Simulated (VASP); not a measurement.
# MgZn4O in VASP: notebook

The runs below take MgZn4O through relaxation of cell and atoms, with PBE.

Program: VASP 6.6.1. These are calculated values, not measurements. Logs are shortened: lines on timing, memory, paths and dates and some standing lists are left out, and cuts for length are marked.

### 1 The cell of the first run

The structure is tetragonal, space group I-4m2 (No. 119). The conventional cell has a = 5.466 Å, b = 5.466 Å, c = 6.572 Å, α = 90.00°, β = 90.00°, γ = 90.00°. Mg (site symmetry -4m2) has 12 Zn at 2.73 to 3.19 Å and 2 O at 3.29 Å within 3.6 Å. Zn (site symmetry -4m2) has 2 Zn at 1.65 Å within 2.2 Å. Zn (site symmetry 2mm) has 2 Zn at 1.64 to 1.65 Å within 2.2 Å. Within 2.2 Å of Zn (site symmetry -4m2) lie 2 Zn at 1.64 Å. Within 3.6 Å of O (site symmetry -4m2) lie 12 Zn at 2.73 to 3.19 Å and 2 Mg at 3.29 Å.

The cell was generated, and may not be a known phase.

### 2 Relaxation of cell and atoms, PBE

INCAR

```
ALGO = Normal ; EDIFF = 1E-7
EDIFFG = -0.08 ; ENCUT = 840
GGA = PE ; GGA_COMPAT = F
IBRION = 2 ; ISIF = 3
ISMEAR = 0 ; LASPH = T
LCHARG = F ; LREAL = F
LWAVE = F ; NELM = 120
NELMIN = 4 ; NSW = 36
PREC = Accurate ; SIGMA = 0.2
```

KPOINTS

```
k-points
0
Gamma
  4 4 4
```

POSCAR

```
MgZn4O
1.0
   -2.7328877800      2.7328877800      3.2857987000
    2.7328877800     -2.7328877800      3.2857987000
    2.7328877800      2.7328877800     -3.2857987000
Mg Zn O
1 4 1
Direct
    0.5000000000      0.5000000000      0.0000000000
    0.7500000000      0.2500000000      0.5000000000
    0.4988544900      0.9988544900      0.5000000000
    0.0011455100      0.5011455100      0.5000000000
    0.2500000000      0.7500000000      0.5000000000
    0.0000000000      0.0000000000      0.0000000000
```

Potentials or basis: VASP PAW PBE potentials, release 64 (Mg_sv, Zn, O).

Launch:

```console
cat potpaw_PBE.64/Mg_sv/POTCAR potpaw_PBE.64/Zn/POTCAR potpaw_PBE.64/O/POTCAR > POTCAR
mpirun -np 1 vasp_std > vasp.out
```

OUTCAR:

```text
EDIFF = 1E-7
   EDIFFG = -0.08
   ENCUT = 840
   GGA = PE
   IBRION = 2
   ISIF = 3
   ISMEAR = 0
   LASPH = T
   LREAL = F
   NELM = 120
   NELMIN = 4
   NSW = 36
   PREC = Accurate

 ion  position               nearest neighbor table
   1  0.500  0.500  0.000-
   2  0.750  0.250  0.500-   3 1.65   4 1.65
   3  0.499  0.999  0.500-   5 1.64   2 1.65
   4  0.001  0.501  0.500-   5 1.64   2 1.65
   5  0.250  0.750  0.500-   3 1.64   4 1.64
   6  0.000  0.000  0.000-

  LATTYP: Found a body centered tetragonal cell.
 ALAT       =     5.4657755600
 C/A-ratio  =     1.2023174622

  Lattice vectors:

 A1 = (  -2.7328877800,   2.7328877800,   3.2857987000)
 A2 = (   2.7328877800,  -2.7328877800,   3.2857987000)
 A3 = (   2.7328877800,   2.7328877800,  -3.2857987000)

Analysis of symmetry for initial positions (statically):
=====================================================================
 Subroutine PRICEL returns:
 Original cell was already a primitive cell.

 Routine SETGRP: Setting up the symmetry group for a
 body centered tetragonal supercell.

 Subroutine GETGRP returns: Found  8 space group operations
 (whereof  8 operations were pure point group operations)
 out of a pool of 16 trial point group operations.

The static configuration has the point symmetry D_2d.

Analysis of symmetry for dynamics (positions and initial velocities):
=====================================================================
 Subroutine PRICEL returns:
 Original cell was already a primitive cell.

 Routine SETGRP: Setting up the symmetry group for a
 body centered tetragonal supercell.

 Subroutine GETGRP returns: Found  8 space group operations
 (whereof  8 operations were pure point group operations)
 out of a pool of 16 trial point group operations.

The dynamic configuration has the point symmetry D_2d.

 Subroutine INISYM returns: Found  8 space group operations
 (whereof  8 operations are pure point group operations),
 and found     1 'primitive' translations

----------------------------------------------------------------------------------------

                                     Primitive cell

  volume of cell :      98.1623

  direct lattice vectors                    reciprocal lattice vectors
    -2.732887780  2.732887780  3.285798700     0.000000000  0.182956653  0.152170004
     2.732887780 -2.732887780  3.285798700     0.182956653  0.000000000  0.152170004
     2.732887780  2.732887780 -3.285798700     0.182956653  0.182956653  0.000000000

  length of vectors
     5.072851696  5.072851696  5.072851696     0.237968163  0.237968163  0.258739779

  position of ions in fractional coordinates (direct lattice)
     0.500000000  0.500000000  0.000000000
     0.750000000  0.250000000  0.500000000
     0.498854490  0.998854490  0.500000000
     0.001145510  0.501145510  0.500000000
     0.250000000  0.750000000  0.500000000
     0.000000000  0.000000000  0.000000000

  ion indices of the primitive-cell ions
   primitive index   ion index
                 1           1
                 2           2
                 3           3
                 4           4
                 5           5
                 6           6

----------------------------------------------------------------------------------------

 KPOINTS: k-points

Automatic generation of k-mesh.
 Grid dimensions read from file:
 generate k-points for:    4    4    4

 Generating k-lattice:

  Cartesian coordinates                     Fractional coordinates (reciprocal lattice)
     0.000000000  0.045739163  0.038042501     0.250000000  0.000000000 -0.000000000
     0.045739163  0.000000000  0.038042501     0.000000000  0.250000000 -0.000000000
     0.045739163  0.045739163  0.000000000     0.000000000  0.000000000  0.250000000

  Length of vectors
     0.059492041  0.059492041  0.064684945

  Shift w.r.t. Gamma in fractional coordinates (k-lattice)
     0.000000000  0.000000000  0.000000000

 Subroutine IBZKPT returns following result:
 ===========================================

 Found     13 irreducible k-points:

 Following reciprocal coordinates:
            Coordinates               Weight
  0.000000  0.000000  0.000000      1.000000
  0.250000  0.000000  0.000000      8.000000
  0.500000  0.000000  0.000000      4.000000
  0.250000  0.250000  0.000000      8.000000
  0.500000  0.250000 -0.000000     16.000000
 -0.250000  0.250000  0.000000      4.000000
  0.500000  0.500000  0.000000      2.000000
  0.250000  0.250000  0.250000      2.000000
 -0.250000  0.250000  0.250000      4.000000
  0.500000  0.500000  0.250000      4.000000
 -0.250000  0.500000  0.250000      8.000000
 -0.250000 -0.250000  0.250000      2.000000
  0.500000  0.500000  0.500000      1.000000
   k-points           NKPTS =     13   k-points in BZ     NKDIM =     13   number of bands    NBANDS=     38
   number of dos      NEDOS =    301   number of ions     NIONS =      6
   total plane-waves  NPLWV = 110592
   dimension x,y,z NGX =    48 NGY =   48 NGZ =   48
   dimension x,y,z NGXF=    96 NGYF=   96 NGZF=   96
   ions per type =               1   4   1
   NGX,Y,Z   is equivalent  to a cutoff of  15.73, 15.73, 15.73 a.u.
   NGXF,Y,Z  is equivalent  to a cutoff of  31.46, 31.46, 31.46 a.u.
 SYSTEM =  unknown system
   PREC   = accura    normal or accurate (medium, high low for compatibility)
   ISTART =      0    job   : 0-new  1-cont  2-samecut
   ICHARG =      2    charge: 1-file 2-atom 10-const
   ISPIN  =      1    spin polarized calculation?
   LNONCOLLINEAR =      F non collinear calculations
   LSORBIT =      F    spin-orbit coupling
   LASPH  =      T    aspherical Exc in radial PAW
   ENCUT  =  840.0 eV  61.74 Ry    7.86 a.u.  11.99 11.99 11.99*2*pi/ulx,y,z
   NELM   =    120;   NELMIN=  4; NELMDL= -5     # of ELM steps
   EDIFF  = 0.1E-06   stopping-criterion for ELM
   LREAL  =      F    real-space projection
   EDIFFG = -.8E-01   stopping-criterion for IOM
   NSW    =     36    number of steps for IOM
   IBRION =      2    ionic relax: 0-MD 1-quasi-New 2-CG
   NFREE  =      1    steps in history (QN), initial steepest desc. (CG)
   ISIF   =      3    stress and relaxation
   ISYM   =      2    0-nonsym 1-usesym 2-fastsym
   POTIM  = 0.5000    time-step for ionic-motion
   TEBEG  =    0.0;   TEEND  =   0.0 temperature during run
   PSTRESS=    0.0 pullay stress
   NELECT =      64.0000    total number of electrons
   NUPDOWN=      -1.0000    fix difference up-down
   EMIN   =  10.00;   EMAX   =-10.00  energy-range for DOS
   EFERMI =   0.00;   METHOD = LEGACY
   ISMEAR =     0;   SIGMA  =   0.20  broadening in eV -4-tet -1-fermi 0-gaus
   EFERMI_NEDOS =   21; number of points for ismear=-14 and -15
   IALGO  =     38    algorithm
   IMIX   =      4    mixing-type and parameters
     AMIX     =   0.40;   BMIX     =  1.00
     AMIX_MAG =   1.60;   BMIX_MAG =  1.00
  volume/ion in A,a.u.               =      16.36       110.41
  Fermi-wavevector in a.u.,A,eV,Ry     =   1.419559  2.682577 27.417732  2.015146
  Thomas-Fermi vector in A             =   2.540566
   LORBIT       =      0    0 simple, 1 ext, 2 COOP (PROOUT), +10 PAW based schemes
   GGA     = PE    functional components
   LHFCALC =     F    Hartree Fock is set to
   AEXX    =    0.0000 exact exchange contribution
   IVDW    =     0    specifies the selected vdW correction
   LEPSILON=     F    determine dielectric tensor
   LRPA    =     F    only Hartree local field effects (RPA)
 conjugate gradient relaxation of ions
 non-spin polarized calculation
 Gauss-broadening in eV      SIGMA  =   0.20
  energy-cutoff  :      840.00
  volume of cell :       98.16
 maximum number of plane-waves:      5456
   NGX = 23   NGY = 23   NGZ = 23

--------------------------------------- Ionic step        1  -------------------------------------------

 number of electron      63.9999971 magnetization

 Free energy of the ion-electron system (eV)
  ---------------------------------------------------
  ext. energy  EPLUGINS =         0.00000000
  ---------------------------------------------------
  free energy    TOTEN  =        13.23017274 eV

  energy without entropy =       13.30268161  energy(sigma->0) =       13.26642717

 E-fermi :   1.7199     XC(G=0): -10.1437

 val. band max:        1.7070060321   @ k =  -0.2500   0.5000   0.2500
 cond. band min:       1.7472239810   @ k =  -0.2500  -0.2500   0.2500
 fundamental gap:      0.0402179490
 Fermi energy:         1.7198904618

 k-point     1 :       0.0000    0.0000    0.0000
  band No.  band energies     occupation
      1     -74.1286      2.00000
      2     -40.9080      2.00000
      3     -40.8795      2.00000
      4     -40.8795      2.00000
      5     -13.9579      2.00000
      6     -12.1764      2.00000
[... 30 lines left out ...]
     37       5.0468      0.00000
     38       6.3304      0.00000
[... 592 lines left out ...]
 POSITION                                       TOTAL-FORCE (eV/Angst)
 -----------------------------------------------------------------------------------
      0.00000      0.00000      5.31238         0.000000     -0.000000     -0.000000
     -0.00000      2.70747      2.65619         0.000000     -0.000000     -0.000000
      0.00000      2.70747      0.07659        -0.000000      0.000000     -0.197451
      0.00000      2.70747      5.23580        -0.000000      0.000000      0.197451
      2.70747     -0.00000      2.65619         0.000000     -0.000000     -0.000000
      0.00000     -0.00000      0.00000         0.000000     -0.000000      0.000000
 -----------------------------------------------------------------------------------
    total drift:                                0.000000     -0.000000      0.000000

  FREE ENERGIE OF THE ION-ELECTRON SYSTEM (eV)
  ---------------------------------------------------
  free  energy   TOTEN  =        -7.4476385123 eV

  energy  without entropy=       -7.3979419825  energy(sigma->0) =       -7.42279025

--------------------------------------- Ionic step        4  -------------------------------------------

 number of electron      63.9999984 magnetization

 E-fermi :  -0.1533     XC(G=0):  -8.4044

 val. band max:       -0.1829848600   @ k =   0.2500   0.2500   0.2500
 cond. band min:      -0.1170724244   @ k =  -0.2500   0.2500   0.0000
 fundamental gap:      0.0659124356
 Fermi energy:        -0.1532663970

 k-point     1 :       0.0000    0.0000    0.0000
  band No.  band energies     occupation
      1     -76.7008      2.00000
      2     -43.5271      2.00000
      3     -43.5271      2.00000
      4     -43.4429      2.00000
      5     -15.5928      2.00000
      6      -7.7250      2.00000
[... 30 lines left out ...]
     37       1.7272      0.00000
     38       3.3049      0.00000
[... 672 lines left out ...]
 POSITION                                       TOTAL-FORCE (eV/Angst)
 -----------------------------------------------------------------------------------
      0.00000      0.00000      4.82634        -0.000000      0.000000     -0.000000
      0.00000      2.50096      2.41317        -0.000000      0.000000     -0.000000
      0.00000      2.50096      0.00512         0.000000     -0.000000     -0.043793
      0.00000      2.50096      4.82122         0.000000     -0.000000      0.043793
      2.50096      0.00000      2.41317        -0.000000      0.000000     -0.000000
     -0.00000      0.00000      0.00000        -0.000000      0.000000     -0.000000
 -----------------------------------------------------------------------------------
    total drift:                                0.000000     -0.000000     -0.000000

  FREE ENERGIE OF THE ION-ELECTRON SYSTEM (eV)
  ---------------------------------------------------
  free  energy   TOTEN  =        -8.7291507757 eV

  energy  without entropy=       -8.6887071204  energy(sigma->0) =       -8.70892895

--------------------------------------- Ionic step        9  -------------------------------------------

 number of electron      63.9999977 magnetization

 Free energy of the ion-electron system (eV)
  ---------------------------------------------------
  ext. energy  EPLUGINS =         0.00000000
  ---------------------------------------------------
  free energy    TOTEN  =        -8.74098726 eV

  energy without entropy =       -8.70104092  energy(sigma->0) =       -8.72101409

 E-fermi :   1.1404     XC(G=0):  -9.5158

 val. band max:        1.0120096672   @ k =   0.0000   0.0000   0.0000
 cond. band min:       1.1498043315   @ k =   0.0000   0.0000   0.0000
 fundamental gap:      0.1377946643
 Fermi energy:         1.1404271261

 k-point     1 :       0.0000    0.0000    0.0000
  band No.  band energies     occupation
      1     -75.1983      2.00000
      2     -41.9954      2.00000
      3     -41.9954      2.00000
      4     -41.9342      2.00000
      5     -15.1616      2.00000
      6      -7.1260      2.00000
[... 30 lines left out ...]
     37       2.7771      0.00000
     38       6.0317      0.00000
[... 503 lines left out ...]
 VOLUME and BASIS-vectors are now :
 -----------------------------------------------------------------------------
  energy-cutoff  :      840.00
  volume of cell :      116.97
      direct lattice vectors                 reciprocal lattice vectors
    -2.460548852  2.460548852  4.829954484     0.000000000  0.203206695  0.103520644
     2.460548852 -2.460548852  4.829954484     0.203206695  0.000000000  0.103520644
     2.460548852  2.460548852 -4.829954484     0.203206695  0.203206695  0.000000000

 POSITION                                       TOTAL-FORCE (eV/Angst)
 -----------------------------------------------------------------------------------
      0.00000      0.00000      4.82995         0.000000     -0.000000     -0.000000
      0.00000      2.46055      2.41498         0.000000     -0.000000     -0.000000
      2.46055     -0.00000      4.82437        -0.000000      0.000000      0.046331
      2.46055      0.00000      0.00559        -0.000000      0.000000     -0.046331
      2.46055      0.00000      2.41498         0.000000     -0.000000     -0.000000
     -0.00000      0.00000      0.00000         0.000000     -0.000000     -0.000000
 -----------------------------------------------------------------------------------
    total drift:                                0.000000     -0.000000     -0.000000

  FREE ENERGIE OF THE ION-ELECTRON SYSTEM (eV)
  ---------------------------------------------------
  free  energy   TOTEN  =        -8.7409872579 eV

  energy  without entropy=       -8.7010409201  energy(sigma->0) =       -8.72101409

 reached required accuracy - stopping structural energy minimisation
```

Run time: 27 min. Hardware: 1 thread of AMD EPYC 7R43 (Zen 3), shared host; peak memory 0.35 GiB.

What came out:

| Item | Value |
| --- | --- |
| Free energy | -8.7410 eV |
| Relaxed volume | 19.49 Å³/atom |
| Relaxed cell | a = 5.953 Å, b = 5.953 Å, c = 5.953 Å, α = 131.17°, β = 131.17°, γ = 71.54° |
| Space group after relaxing (to 0.1 Å) | I4/mmm (No. 139) |
| Energy gained by relaxing | 3661.9 meV/atom |
| Ionic steps | 9 |
| Pressure after relaxing | 0.2 GPa |
| Largest force after relaxing | 0.046 eV/Å |
| Band gap on the k mesh | zero (bands 32 and 33 overlap by 0.90 eV) |

Forces on the atoms (eV/Å):
```
Mg   0.000  0.000  0.000
Zn   0.000  0.000  0.000
Zn   0.000  0.000  0.046
Zn   0.000  0.000 -0.046
Zn   0.000  0.000  0.000
O    0.000  0.000  0.000
```

Stress tensor (GPa, compression positive):
```
 0.30  0.00  0.00
 0.00  0.30  0.00
 0.00  0.00 -0.03
```

Step by step:
```tsv
step	energy change (eV)	largest force (eV/Å)	pressure (GPa)	volume (Å³)
1	0.0000	1.4719	83.63	98.16
2	-1.8834	0.1511	-37.53	214.76
3	-20.6778	0.1975	-8.63	155.77
4	-21.0439	0.2955	-7.28	151.22
5	-21.4107	0.6263	-3.56	140.78
6	-21.4103	0.5939	-3.92	141.62
7	-21.7296	0.3415	-3.17	132.30
8	-21.9593	0.0438	-0.97	120.75
9	-21.9712	0.0463	0.19	116.97
```

Final structure:
```cif
data_structure
_symmetry_space_group_name_H-M 'P 1'
_symmetry_Int_Tables_number 1
_cell_length_a 5.9529
_cell_length_b 5.9529
_cell_length_c 5.9529
_cell_angle_alpha 131.171
_cell_angle_beta 131.171
_cell_angle_gamma 71.542
_cell_volume 116.97
loop_
_atom_site_label
_atom_site_type_symbol
_atom_site_fract_x
_atom_site_fract_y
_atom_site_fract_z
_atom_site_occupancy
Mg1 Mg 0.50000 0.50000 0.00000 1
Zn1 Zn 0.75000 0.25000 0.50000 1
Zn2 Zn 0.49942 0.99942 0.50000 1
Zn3 Zn 0.00058 0.50058 0.50000 1
Zn4 Zn 0.25000 0.75000 0.50000 1
O1 O 0.00000 0.00000 0.00000 1
```

Caveat: the k points lie up to 0.36 Å⁻¹ apart in the final cell, too coarse for converged energies and pressures of a metal; the volume moved by over 15 % at a fixed basis, so the end points are rough; the relaxation stopped at a loose force limit of 0.08 eV/Å, so its end isn't a converged minimum.

### 3 Relaxation of cell and atoms, PBE

This run uses another cell than the first one, of 16.58 Å³/atom.

INCAR

```
SYSTEM = MgZn4O
PREC     = Accurate       ! precision mode
ENCUT    = 840            ! plane-wave cutoff, eV
EDIFF    = 1E-7           ! SCF threshold, eV
ISMEAR   = 0              ! smearing method
SIGMA    = 0.2            ! smearing width, eV
LREAL    = .FALSE.        ! projectors in reciprocal space
LASPH    = .TRUE.         ! aspherical terms in the spheres
NELM     = 120            ! most SCF steps
ALGO     = Normal         ! electronic algorithm
ISIF     = 3              ! what is computed and relaxed
LWAVE    = .FALSE.        ! write WAVECAR
LCHARG   = .FALSE.        ! write CHGCAR
GGA      = PE             ! functional
IBRION   = 2              ! ionic algorithm
NSW      = 36             ! ionic steps
EDIFFG   = -0.08          ! ionic threshold
GGA_COMPAT= .FALSE.      
NELMIN   = 4
```

KPOINTS

```
Automatic mesh
0
G
  4 4 4
  0 0 0
```

POSCAR

```
MgZn4O
1.0
   -2.6580845200      2.6580845200      3.5209605600
    2.6580845200     -2.6580845200      3.5209605600
    2.6580845200      2.6580845200     -3.5209605600
Mg Zn O
1 4 1
Direct
    0.5000000000      0.5000000000      0.0000000000
    0.3702849700      0.8702849700      0.5000000000
    0.8702849700      0.3702849700      0.5000000000
    0.6297150300      0.1297150300      0.5000000000
    0.1297150300      0.6297150300      0.5000000000
    0.0000000000      0.0000000000      0.0000000000
```

Potentials or basis: VASP PAW PBE potentials, release 64 (Mg_sv, Zn, O).

Launch:

```console
cat potpaw_PBE.64/Mg_sv/POTCAR potpaw_PBE.64/Zn/POTCAR potpaw_PBE.64/O/POTCAR > POTCAR
mpirun -np 1 vasp_std > vasp.out
```

Wall time 40 min (1 thread of AMD EPYC 9R45 (Zen 5), shared host); peak memory 0.4 GiB.

Results (log left out):

```yaml
Free_energy: -9.7243 eV
Relaxed_volume: 17.74 Å³/atom
Relaxed_cell: a = 6.023 Å, b = 6.023 Å, c = 6.023 Å, α = 135.34°, β = 135.34°, γ = 65.01°
Space_group_after_relaxing_to_0.1_Å: I4/mmm (No. 139)
Pressure_after_relaxing: -0.3 GPa
Largest_force_after_relaxing: 0.029 eV/Å
Band_gap_on_the_k_mesh: zero (bands 32 and 33 overlap by 1.19 eV)
```

Forces on the atoms (eV/Å):
```
Mg   0.000  0.000  0.000
Zn   0.000  0.000 -0.029
Zn   0.000  0.000 -0.029
Zn   0.000  0.000  0.029
Zn   0.000  0.000  0.029
O    0.000  0.000  0.000
```

Stress tensor (GPa, compression positive):
```
-0.51  0.00  0.00
 0.00 -0.51  0.00
 0.00  0.00  0.04
```

Final structure:
```
Mg Zn O
1.0
    -2.28862    2.28862    5.07981
     2.28862   -2.28862    5.07981
     2.28862    2.28862   -5.07981
Mg Zn O
1 4 1
Direct
  0.50000 0.50000 0.00000
  0.36989 0.86989 0.50000
  0.86989 0.36989 0.50000
  0.63011 0.13011 0.50000
  0.13011 0.63011 0.50000
  0.00000 0.00000 0.00000
```

Levels at points of the mesh, in eV from the Fermi level:
```tsv
k point	band 28	band 29	band 30	band 31	band 32	band 33	band 34	band 35	band 36	band 37
(0.00, 0.00, 0.00)	-2.95	-2.95	-1.57	-1.31	-0.73	0.04	1.28	1.28	1.92	1.92
(0.50, 0.00, 0.00)	-3.84	-2.77	-2.59	-1.53	-0.43	1.03	2.23	2.49	3.36	3.82
(0.50, 0.50, 0.00)	-3.45	-3.37	-3.01	-1.52	-0.78	0.16	1.06	1.18	1.57	4.15
(0.50, 0.50, 0.50)	-3.26	-3.26	-2.17	-1.44	0.92	0.92	2.21	3.98	3.98	4.58
```

Caveat: the k points lie up to 0.38 Å⁻¹ apart in the final cell, too coarse for converged energies and pressures of a metal; a cell axis changed by over 15 % at a fixed basis, so the end point is rough.

The gap in the log of VASP goes by the Fermi energy; the results here count the filled bands.